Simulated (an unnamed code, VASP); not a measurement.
# TePdS: VASP beside the unnamed code

Contents of INCAR:

```
PREC = Accurate
ENCUT = 520
EDIFF = 1E-7
ISMEAR = -1
SIGMA = 0.02
LREAL = F
LASPH = T
NELM = 60
ALGO = Normal
ISIF = 2
LWAVE = F
LCHARG = F
LDIPOL = T
IDIPOL = 3
DIPOL = 0.5 0.5 0.294
GGA = PE
NBANDS = 18
```

File KPOINTS:

```
Automatic mesh
0
Gamma
  12 12 1
```

Contents of POSCAR:

```
TePdS
1.0
    3.9885839222      0.0000000000      0.0000000000
   -1.9942919611      3.4542150017      0.0000000000
    0.0000000000      0.0000000000     30.6553102384
Pd S Te
1 1 1
Direct
    0.3333333333      0.6666666667      0.2943292220
    0.6666666667      0.3333333333      0.3331504490
    0.6666666667      0.3333333333      0.2532812735
```

Input for the unnamed code:

```yaml
crystal:
  lattice:
    - [3.9885839222, 0.0, 0.0]
    - [-1.9942919611, 3.4542150017, 0.0]
    - [0.0, 0.0, 30.6553102384]
  atoms:
    - { symbol: Pd, position: [0.3333333333, 0.6666666667, 0.294329222] }
    - { symbol: S, position: [0.6666666667, 0.3333333333, 0.333150449] }
    - { symbol: Te, position: [0.6666666667, 0.3333333333, 0.2532812735] }
  periodic: [true, true, false]
kpoints:
  mp_grid: { grid: [12, 12, 1] }
  band_path:
    path:
      - [0, 0, 0]
      - [0.5, 0, 0]
      - [0.3333333333333, 0.3333333333333, 0]
      - [0, 0, 0]
    npoints: 10
hamiltonian:
  xc: pbe
scf:
  occupations: { method: fermi_dirac, width: 0.02 }
  n_extra_bands: 4
output:
  forces: true
  stress: true
  eigenvalues: true
  write_density: true
  write_potential: true
  elf: true
  volumetric_format: npy
```

Alike in both runs: task single point; functional PBE; k mesh 12 × 12 × 1; occupations fermi-dirac, width 0.02 eV; no spin polarisation.

|  | VASP | unnamed code |
| --- | --- | --- |
| version | VASP 6.6.1 | unnamed code |
| potentials or method | VASP PAW PBE potentials, release 64 (Pd, S, Te) | plane waves, PAW |
| plane-wave cutoff (eV) | 520 | 420 |
| valence electrons in the cell | 22 | 40 |

|  | VASP | unnamed code | unnamed code less VASP |
| --- | --- | --- | --- |
| rms of the force components (eV/Å) | 0.134 | 0.151 | +0.0173 |

Atom by atom the forces differ by 0.018 eV/Å (rms over components). With one functional, cell and mesh, what is left measures potentials, basis and numerics. VASP's potentials hold 22 valence electrons a cell and the unnamed code's 40, so a difference there can come from the potentials and not from the codes. The unnamed code's warnings: xc potential rough in thin density.

Neither program's run includes spin-orbit coupling.

Cost of the runs:

|  | VASP | unnamed code |
| --- | --- | --- |
| wall time | not given | 12 s |
| run on | 1 core | 4 threads |
| processor | AMD EPYC 9R45 (Zen 5) | Arm Neoverse V1 |
| launch command | `mpirun -np 1 vasp_std > vasp.out` | `dft run input.yaml --threads 4 --pin off --max-ram 5529MiB --backend cpu --events-out ev --progress --plain --runs-dir out` |

Each time is that of a single run on a shared host, so it is rough. A run may also have computed things that aren't shown. The unnamed code was a development build.
